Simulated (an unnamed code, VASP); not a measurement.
ZnInGaO4 in VASP and in the unnamed code

```
Zn In Ga O
1.0
     1.69370    0.97786    8.79249
    -1.69370    0.97786    8.79249
     0.00000   -1.95571    8.79249
Zn In Ga O
1 1 1 4
Direct
  0.21882 0.21882 0.21882
  0.00321 0.00321 0.00321
  0.78701 0.78701 0.78701
  0.29545 0.29545 0.29545
  0.71122 0.71122 0.71122
  0.12096 0.12096 0.12096
  0.86335 0.86335 0.86335
```

Alike in both runs: functional RPBE; k mesh 9 × 9 × 9; occupations gaussian, width 0.02 eV; no spin polarisation.

The unnamed code relaxed the structure, and its values are those at the end. VASP's run is a single point on that final structure, the one shown.

|  | VASP | unnamed code |
| --- | --- | --- |
| version | VASP 6.6.1 | unnamed code |
| potentials or method | VASP PAW PBE potentials, release 64 (Zn, In_d, Ga_d, O) | scalar-relativistic, plane waves, PAW |
| plane-wave cutoff (eV) | 600 | 420 |
| valence electrons in the cell | 62 | 62 |

The unnamed code gave:

```
gap on the k mesh at the Fermi level (eV) : 1.11
least direct gap on the mesh (eV)         : 1.11
pressure (GPa)                            : 0.0
```

Problem. Estimate VASP's values.

Solution. gap on the k mesh at the Fermi level (eV): 1.09; least direct gap on the mesh (eV): 1.09; pressure (GPa): 0.4.

VASP's potentials were made for PBE, not for RPBE. With one functional, cell and mesh, what is left measures potentials, basis and numerics.

Time and hardware:

|  | VASP | unnamed code |
| --- | --- | --- |
| wall time | not given | 42 s |
| run on | 1 core | 4 threads |
| processor | virtual AMD Turin | Intel Xeon 6975P-C (Granite Rapids) |
| launch command | `mpirun -np 1 vasp_std > vasp.out` | `dft run input.yaml --threads 4 --pin off --max-ram 12288MiB --backend cpu --events-out ev --progress --plain --runs-dir out` |

Each run was timed once on a host shared with other jobs, which can slow it. The unnamed code's time covers its whole relaxation, of 10 steps. The unnamed code was a development build.
